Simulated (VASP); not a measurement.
Input of a VASP 6.6.1 run:

The input INCAR:

```
ALGO = Normal
EDIFF = 1E-6
ENCUT = 500
GGA = PE
GGA_COMPAT = F
ISIF = 2
ISMEAR = 0
LASPH = T
LCHARG = F
LREAL = F
LWAVE = F
NBANDS = 21
NELM = 120
PREC = Accurate
SIGMA = 0.2
```

File KPOINTS:

```
k-points
0
Gamma
  5 5 5
```

The input POSCAR:

```
Si3Ge
1.0
    3.9950867084      0.0000000000      0.0000000000
    0.0000000000      3.9950867084      0.0000000000
    0.0000000000      0.0000000000      3.9950867084
Si Ge
3 1
Direct
    0.5000000000      0.0000000000      0.0000000000
    0.0000000000      0.5000000000      0.0000000000
    0.0000000000      0.0000000000      0.5000000000
    0.5000000000      0.5000000000      0.5000000000
```

Potentials or basis: VASP PAW PBE potentials, release 64 (Si, Ge_d).

Run with:

```sh
$ cat potpaw_PBE.64/Si/POTCAR potpaw_PBE.64/Ge_d/POTCAR > POTCAR
$ mpirun -np 1 vasp_std > vasp.out
```

Question: Estimate the pressure.

Answer: 0.6 GPa.

Question: Predict the band gap on the k mesh.

Answer: Zero (bands 13 and 14 overlap by 3.65 eV).

Run time: the PBE single point behind this (4 atoms in its input) took 21 s on one MPI rank of Intel Xeon 8481C. The host was shared, so the time is rough.
